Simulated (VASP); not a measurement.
# Nb (Im-3m) in VASP: further runs

Nb is run at these levels: LDA; tasks: single point, relaxation of cell and atoms.

All numbers are computed with VASP 6.6.1; they aren't measurements. Logs are shortened: lines on timing, memory, paths and dates and some standing lists are left out, and cuts for length are marked.

**1. The cell of the first run**

The structure is cubic, space group Im-3m (No. 229). Conventional cell: a = 3.248 Å, b = 3.248 Å, c = 3.248 Å, α = 90.00°, β = 90.00°, γ = 90.00°. Nb (site symmetry m-3m) has 14 Nb at 2.81 to 3.25 Å within 3.7 Å.

**2. Single point, LDA**

INCAR

```
SYSTEM = Nb
ALGO = Normal
EDIFF = 1E-6
ENCUT = 500
GGA_COMPAT = .FALSE.
ISIF = 2
ISMEAR = 0
LASPH = .TRUE.
LCHARG = .FALSE.
LREAL = .FALSE.
LWAVE = .FALSE.
NBANDS = 12
NELM = 120
PREC = Accurate
SIGMA = 0.1
```

KPOINTS

```
k-points
0
G
  18 18 18
  0 0 0
```

POSCAR

```
Nb
1.0
   -1.6238347204      1.6238347204      1.6238347204
    1.6238347204     -1.6238347204      1.6238347204
    1.6238347204      1.6238347204     -1.6238347204
Nb
1
Direct
    0.0000000000      0.0000000000      0.0000000000
```

Potentials or basis: VASP PAW LDA potentials, release 64 (Nb_sv).

On the command line:

```
cat potpaw_LDA.64/Nb_sv/POTCAR > POTCAR
mpirun -np 1 vasp_std > vasp.out
```

OUTCAR:

```text
SYSTEM = Nb
   EDIFF = 1E-6
   ENCUT = 500
   ISIF = 2
   ISMEAR = 0
   LASPH = .TRUE.
   LREAL = .FALSE.
   NELM = 120
   PREC = Accurate

 ion  position               nearest neighbor table
   1  0.000  0.000  0.000-

  LATTYP: Found a body centered cubic cell.
 ALAT       =     3.2476694408

  Lattice vectors:

 A1 = (  -1.6238347204,   1.6238347204,   1.6238347204)
 A2 = (   1.6238347204,  -1.6238347204,   1.6238347204)
 A3 = (   1.6238347204,   1.6238347204,  -1.6238347204)

Analysis of symmetry for initial positions (statically):
=====================================================================
 Subroutine PRICEL returns:
 Original cell was already a primitive cell.

 Routine SETGRP: Setting up the symmetry group for a
 body centered cubic supercell.

 Subroutine GETGRP returns: Found 48 space group operations
 (whereof 48 operations were pure point group operations)
 out of a pool of 48 trial point group operations.

The static configuration has the point symmetry O_h .

Analysis of symmetry for dynamics (positions and initial velocities):
=====================================================================
 Subroutine PRICEL returns:
 Original cell was already a primitive cell.

 Routine SETGRP: Setting up the symmetry group for a
 body centered cubic supercell.

 Subroutine GETGRP returns: Found 48 space group operations
 (whereof 48 operations were pure point group operations)
 out of a pool of 48 trial point group operations.

The dynamic configuration has the point symmetry O_h .

 Subroutine INISYM returns: Found 48 space group operations
 (whereof 48 operations are pure point group operations),
 and found     1 'primitive' translations

----------------------------------------------------------------------------------------

                                     Primitive cell

  volume of cell :      17.1272

  direct lattice vectors                    reciprocal lattice vectors
    -1.623834720  1.623834720  1.623834720     0.000000000  0.307913111  0.307913111
     1.623834720 -1.623834720  1.623834720     0.307913111  0.000000000  0.307913111
     1.623834720  1.623834720 -1.623834720     0.307913111  0.307913111  0.000000000

  length of vectors
     2.812564239  2.812564239  2.812564239     0.435454897  0.435454897  0.435454897

  position of ions in fractional coordinates (direct lattice)
     0.000000000  0.000000000  0.000000000

  ion indices of the primitive-cell ions
   primitive index   ion index
                 1           1

----------------------------------------------------------------------------------------

 KPOINTS: k-points

Automatic generation of k-mesh.
 Grid dimensions read from file:
 generate k-points for:   18   18   18

 Generating k-lattice:

  Cartesian coordinates                     Fractional coordinates (reciprocal lattice)
     0.000000000  0.017106284  0.017106284     0.055555556  0.000000000  0.000000000
     0.017106284  0.000000000  0.017106284     0.000000000  0.055555556  0.000000000
     0.017106284  0.017106284  0.000000000     0.000000000  0.000000000  0.055555556

  Length of vectors
     0.024191939  0.024191939  0.024191939

  Shift w.r.t. Gamma in fractional coordinates (k-lattice)
     0.000000000  0.000000000  0.000000000

 Subroutine IBZKPT returns following result:
 ===========================================

 Found    195 irreducible k-points:

 Following reciprocal coordinates:
            Coordinates               Weight
  0.000000  0.000000  0.000000      1.000000
  0.055556  0.000000  0.000000     12.000000
  0.111111  0.000000  0.000000     12.000000
  0.166667  0.000000  0.000000     12.000000
  0.222222  0.000000  0.000000     12.000000
  0.277778  0.000000  0.000000     12.000000
[... 16 lines left out ...]
  0.333333  0.111111  0.000000     48.000000
  0.388889  0.111111  0.000000     48.000000
 [... further k-points ...]
   k-points           NKPTS =    195   k-points in BZ     NKDIM =    195   number of bands    NBANDS=     12
   number of dos      NEDOS =    301   number of ions     NIONS =      1
   total plane-waves  NPLWV =  13824
   dimension x,y,z NGX =    24 NGY =   24 NGZ =   24
   dimension x,y,z NGXF=    48 NGYF=   48 NGZF=   48
   ions per type =               1
   NGX,Y,Z   is equivalent  to a cutoff of  14.19, 14.19, 14.19 a.u.
   NGXF,Y,Z  is equivalent  to a cutoff of  28.37, 28.37, 28.37 a.u.
 SYSTEM =  Nb
   PREC   = accura    normal or accurate (medium, high low for compatibility)
   ISTART =      0    job   : 0-new  1-cont  2-samecut
   ICHARG =      2    charge: 1-file 2-atom 10-const
   ISPIN  =      1    spin polarized calculation?
   LNONCOLLINEAR =      F non collinear calculations
   LSORBIT =      F    spin-orbit coupling
   LASPH  =      T    aspherical Exc in radial PAW
   ENCUT  =  500.0 eV  36.75 Ry    6.06 a.u.   5.13  5.13  5.13*2*pi/ulx,y,z
   NELM   =    120;   NELMIN=  2; NELMDL= -5     # of ELM steps
   EDIFF  = 0.1E-05   stopping-criterion for ELM
   LREAL  =      F    real-space projection
   EDIFFG = 0.1E-04   stopping-criterion for IOM
   NSW    =      0    number of steps for IOM
   IBRION =     -1    ionic relax: 0-MD 1-quasi-New 2-CG
   NFREE  =      0    steps in history (QN), initial steepest desc. (CG)
   ISIF   =      2    stress and relaxation
   ISYM   =      2    0-nonsym 1-usesym 2-fastsym
   POTIM  = 0.5000    time-step for ionic-motion
   TEBEG  =    0.0;   TEEND  =   0.0 temperature during run
   PSTRESS=    0.0 pullay stress
   NELECT =      13.0000    total number of electrons
   NUPDOWN=      -1.0000    fix difference up-down
   EMIN   =  10.00;   EMAX   =-10.00  energy-range for DOS
   EFERMI =   0.00;   METHOD = LEGACY
   ISMEAR =     0;   SIGMA  =   0.10  broadening in eV -4-tet -1-fermi 0-gaus
   EFERMI_NEDOS =   21; number of points for ismear=-14 and -15
   IALGO  =     38    algorithm
   IMIX   =      4    mixing-type and parameters
     AMIX     =   0.40;   BMIX     =  1.00
     AMIX_MAG =   1.60;   BMIX_MAG =  1.00
  volume/ion in A,a.u.               =      17.13       115.58
  Fermi-wavevector in a.u.,A,eV,Ry     =   1.493347  2.822017 30.342161  2.230086
  Thomas-Fermi vector in A             =   2.605759
   LORBIT       =      0    0 simple, 1 ext, 2 COOP (PROOUT), +10 PAW based schemes
   GGA     = CA    functional components
   LHFCALC =     F    Hartree Fock is set to
   AEXX    =    0.0000 exact exchange contribution
   IVDW    =     0    specifies the selected vdW correction
   LEPSILON=     F    determine dielectric tensor
   LRPA    =     F    only Hartree local field effects (RPA)
 non-spin polarized calculation
 Gauss-broadening in eV      SIGMA  =   0.10
  energy-cutoff  :      500.00
  volume of cell :       17.13
 maximum number of plane-waves:       466
 NGX is ok and might be reduce to    24

 number of electron      13.0000001 magnetization

 Free energy of the ion-electron system (eV)
  ---------------------------------------------------
  ext. energy  EPLUGINS =         0.00000000
  ---------------------------------------------------
  free energy    TOTEN  =       -11.25849587 eV

  energy without entropy =      -11.25084775  energy(sigma->0) =      -11.25467181

 E-fermi :  11.7083     XC(G=0): -12.9760

 val. band max:       11.7075503120   @ k =  -0.1111   0.1667   0.0556
 cond. band min:      11.7122255770   @ k =   0.1111   0.0000   0.0000
 fundamental gap:      0.0046752650
 Fermi energy:        11.7082678954

 k-point     1 :       0.0000    0.0000    0.0000
  band No.  band energies     occupation
      1     -42.3000      2.00000
      2     -17.6297      2.00000
      3     -17.6297      2.00000
      4     -17.6297      2.00000
      5       5.7046      2.00000
      6      12.0332      0.00000
      7      12.0332      0.00000
      8      12.0332      0.00000
      9      15.1069      0.00000
     10      15.1069      0.00000
     11      26.0855      0.00000
     12      26.0855      0.00000

 k-point     2 :       0.0556    0.0000    0.0000
  band No.  band energies     occupation
      1     -42.2910      2.00000
      2     -17.6827      2.00000
      3     -17.6456      2.00000
      4     -17.6303      2.00000
      5       5.8411      2.00000
      6      11.9478      0.00071
      7      12.0142      0.00002
      8      12.1643      0.00000
      9      14.9703      0.00000
     10      15.1063      0.00000
     11      26.2023      0.00000
     12      26.3206      0.00000

 k-point     3 :       0.1111    0.0000    0.0000
  band No.  band energies     occupation
      1     -42.2650      2.00000
      2     -17.8332      2.00000
      3     -17.6910      2.00000
      4     -17.6317      2.00000
      5       6.2304      2.00000
      6      11.7122      0.95537
      7      11.9334      0.00145
      8      12.5527      0.00000
      9      14.6813      0.00000
     10      15.1118      0.00000
     11      26.4952      0.00000
     12      27.0029      0.00000
[... 286 lines left out ...]
 k-point    23 :       0.3333    0.1111    0.0000
  band No.  band energies     occupation
      1     -42.0183      2.00000
      2     -19.0285      2.00000
      3     -18.1282      2.00000
      4     -17.7141      2.00000
      5       8.3058      2.00000
      6      10.1560      2.00000
      7      12.3807      0.00000
      8      14.8904      0.00000
      9      15.9685      0.00000
     10      18.0017      0.00000
     11      24.6873      0.00000
     12      25.6992      0.00000

 k-point    24 :       0.3889    0.1111    0.0000
  band No.  band energies     occupation
      1     -41.9925      2.00000
      2     -19.1390      2.00000
      3     -18.1805      2.00000
      4     -17.7168      2.00000
      5       8.1852      2.00000
      6      10.0275      2.00000
      7      13.0108      0.00000
      8      15.0159      0.00000
      9      16.1933      0.00000
     10      18.9016      0.00000
     11      24.1598      0.00000
     12      24.7452      0.00000

 [... further k-points ...]

------------------------ aborting loop because EDIFF is reached ----------------------------------------

  FORCE on cell =-STRESS in cart. coord.  units (eV):
  Direction    XX          YY          ZZ          XY          YZ          ZX
  --------------------------------------------------------------------------------------
  -------------------------------------------------------------------------------------
  Total       -0.0240143     -0.0240143     -0.0240143      0.0000000      0.0000000      0.0000000
  in kB       -2.2464383     -2.2464383     -2.2464383      0.0000000      0.0000000      0.0000000
  external PRESSURE =      -2.2464383 kB  Pullay stress =       0.0000000 kB

 VOLUME and BASIS-vectors are now :
 -----------------------------------------------------------------------------
  energy-cutoff  :      500.00
  volume of cell :       17.13
      direct lattice vectors                 reciprocal lattice vectors
    -1.623834720  1.623834720  1.623834720     0.000000000  0.307913111  0.307913111
     1.623834720 -1.623834720  1.623834720     0.307913111  0.000000000  0.307913111
     1.623834720  1.623834720 -1.623834720     0.307913111  0.307913111  0.000000000

 POSITION                                       TOTAL-FORCE (eV/Angst)
 -----------------------------------------------------------------------------------
      0.00000      0.00000      0.00000        -0.000000     -0.000000     -0.000000
 -----------------------------------------------------------------------------------
    total drift:                                0.000000      0.000000      0.000000

  FREE ENERGIE OF THE ION-ELECTRON SYSTEM (eV)
  ---------------------------------------------------
  free  energy   TOTEN  =       -11.2584958674 eV

  energy  without entropy=      -11.2508477457  energy(sigma->0) =      -11.25467181
```

Run time: 22 s. Hardware: 1 thread of Intel Xeon (Emerald Rapids), shared host; peak memory 0.16 GiB.

Results:

- Free energy: -11.2585 eV
- Pressure: -0.2 GPa
- Band gap on the k mesh: zero (an odd number of electrons rules out a gap without spin polarisation)

**3. Single point, LDA**

This run uses another cell than the first one, of 18.43 Å³/atom.

INCAR

```
  PREC = Accurate
  ENCUT = 500
  EDIFF = 1E-6
  ISMEAR = 0
  SIGMA = 0.1
  LREAL = F
  LASPH = T
  NELM = 120
  ALGO = Normal
  ISIF = 2
  LWAVE = F
  LCHARG = F
  GGA = CA
  NBANDS = 12
  GGA_COMPAT = F
```

KPOINTS

```
Automatic mesh
0
Gamma
  8 8 8
```

POSCAR

```
Nb
1.0
   -1.6639500000      1.6639500000      1.6639500000
    1.6639500000     -1.6639500000      1.6639500000
    1.6639500000      1.6639500000     -1.6639500000
Nb
1
Direct
    0.0000000000      0.0000000000      0.0000000000
```

Potentials or basis: VASP PAW LDA potentials, release 64 (Nb_sv).

On the command line:

```
cat potpaw_LDA.64/Nb_sv/POTCAR > POTCAR
mpirun -np 1 vasp_std > vasp.out
```

Wall time 4.6 s (1 thread of Intel Xeon 8481C, shared host); peak memory 0.13 GiB.

It converged, with:

- Free energy: -11.2320 eV
- Pressure: -12.0 GPa
- Band gap on the k mesh: zero (an odd number of electrons rules out a gap without spin polarisation)

Levels at points of the mesh, in eV from the Fermi level:
| k point | band 3 | band 4 | band 5 | band 6 | band 7 | band 8 | band 9 | band 10 |
| --- | --- | --- | --- | --- | --- | --- | --- | --- |
| (0.00, 0.00, 0.00) | -29.48 | -29.48 | -5.74 | 0.47 | 0.47 | 0.47 | 3.30 | 3.30 |
| (0.50, 0.00, 0.00) | -29.88 | -29.49 | -3.51 | -1.49 | 2.37 | 3.31 | 3.97 | 6.32 |
| (0.50, 0.50, 0.50) | -30.36 | -30.36 | -3.47 | -3.47 | 5.58 | 5.58 | 5.58 | 9.02 |

Caveat: the cell stands under tension.

[end of part 1 of 2]

The gap in the log of VASP goes by the Fermi energy; the results here count the filled bands.